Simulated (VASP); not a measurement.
In3Se: single point with PBEsol

Crystal: In3Se.

```
In Se
1.0
     4.79373   -0.00104    0.00355
    -0.00104    4.80272   -0.01677
     0.00355   -0.01677    4.77429
In Se
3 1
Cartesian
  -0.0069 2.4217 2.3328
  2.3587 -0.0267 2.3523
  2.3954 2.3915 -0.0234
  -0.0288 -0.0168 -0.0495
```

This cell differs from its parent crystal: atoms moved at random and the cell strained at random.

* Program: VASP 6.6.1
* Task: single point
* Functional: PBEsol
* Potentials or basis: VASP PAW PBE potentials, release 64 (In_d, Se)
* Cutoff: 520 eV
* k mesh: 6 × 6 × 6
* Occupations: gaussian, width 0.1 eV
* Spin: no spin polarisation
* Dipole correction: no
* Further INCAR settings: ALGO = Normal; EDIFF = 1e-06; NBANDS = 30

```yaml
Pressure: -2.7 GPa
Largest_force: 0.071 eV/Å
```

Forces in eV/Å, atoms in the order of the input:
```
In  -0.021 -0.038  0.028
In   0.019  0.063  0.025
In   0.007 -0.027 -0.044
Se  -0.005  0.002 -0.009
```

Levels at points of the mesh, in eV from the Fermi level:
```csv
k point,band 18,band 19,band 20,band 21,band 22,band 23,band 24,band 25,band 26,band 27
"(0.00, 0.00, 0.00)",-3.38,-3.37,-3.34,-2.33,-2.27,1.02,1.06,1.11,4.06,4.10
"(0.50, 0.00, 0.00)",-5.06,-2.56,-2.51,-1.74,-1.11,-0.23,-0.15,1.28,3.63,3.65
"(0.00, 0.50, 0.00)",-5.05,-2.55,-2.52,-1.73,-1.11,-0.21,-0.17,1.30,3.62,3.70
"(0.50, 0.50, 0.00)",-6.02,-5.81,-2.02,-0.96,-0.73,-0.72,1.36,1.70,1.71,1.84
"(0.00, 0.00, 0.50)",-5.06,-2.54,-2.53,-1.76,-1.12,-0.20,-0.19,1.26,3.65,3.67
"(0.50, 0.00, 0.50)",-6.00,-5.79,-2.04,-0.98,-0.78,-0.77,1.28,1.64,1.68,1.82
"(0.00, 0.50, 0.50)",-5.99,-5.77,-2.03,-0.97,-0.78,-0.75,1.31,1.59,1.70,1.86
"(0.50, 0.50, 0.50)",-4.47,-4.41,-4.28,-4.26,-4.22,-3.29,2.91,2.95,3.00,7.84
```

Run time: 5.5 min on 1 thread of Intel(R) Xeon(R) Platinum 8488C (Sapphire Rapids), on a shared host, peak memory 0.41 GiB.

Caveat: the cell differs from its parent crystal (atoms moved at random and the cell strained at random); the PAW data sets were made with another functional, which shifts forces and pressure a little; spin-orbit coupling is left out, which moves the levels of the heavy elements.
